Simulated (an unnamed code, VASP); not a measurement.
# One calculation of Bi2Te2O, two programs

```
Bi Te O
1.0
     4.24218    0.00000    0.00000
    -2.12109    3.67383    0.00000
     0.00000    0.00000    9.26801
Bi Te O
2 2 1
Direct
  0.00000 0.00000 0.17080
  0.00000 0.00000 0.82920
  0.33333 0.66667 0.00000
  0.66667 0.33333 0.00000
  0.00000 0.00000 0.50000
```

Alike in both runs: task relaxation of cell and atoms; functional PBE; k mesh 6 × 6 × 2; occupations gaussian, width 0.1 eV; no spin polarisation.

|  | VASP | unnamed code |
| --- | --- | --- |
| version | VASP 6.6.1 | unnamed code |
| potentials or method | VASP PAW PBE potentials, release 64 (Bi_d, Te, O), cutoff 600 eV | scalar-relativistic, plane waves, PAW |
| valence electrons in the cell | 48 | 68 |

VASP gave:

- gap on the k mesh at the Fermi level, each at its own relaxed structure (eV): none
- relaxed volume (Å³/atom): 37.72
- relaxed cell length with the largest relative difference (Å): 5.392

**Question.** What did the unnamed code give for the same quantities?

**Answer.** gap on the k mesh at the Fermi level, each at its own relaxed structure (eV): none; relaxed volume (Å³/atom): 38.32; relaxed cell length with the largest relative difference (Å): 5.439.

A gap of «none» marks a metal or a gap that the smearing closes. VASP's potentials hold 48 valence electrons a cell and the unnamed code's 68, so a difference there can come from the potentials and not from the codes.

Neither program's run includes spin-orbit coupling. Noted on VASP's run: the volume moved by over 15 %.

How long it took:

- unnamed code: 90 s of wall time on 1 thread of an Intel Xeon Platinum 8488C (Sapphire Rapids), started by `dft run input.yaml --threads 1 --pin off --max-ram 2560MiB --backend cpu --events-out ev --progress --plain --runs-dir out`.

Each run was timed once on a shared host, so it is rough. The unnamed code's time covers its whole relaxation, of 14 steps. The unnamed code was a development build. These times show the scale of the cost.
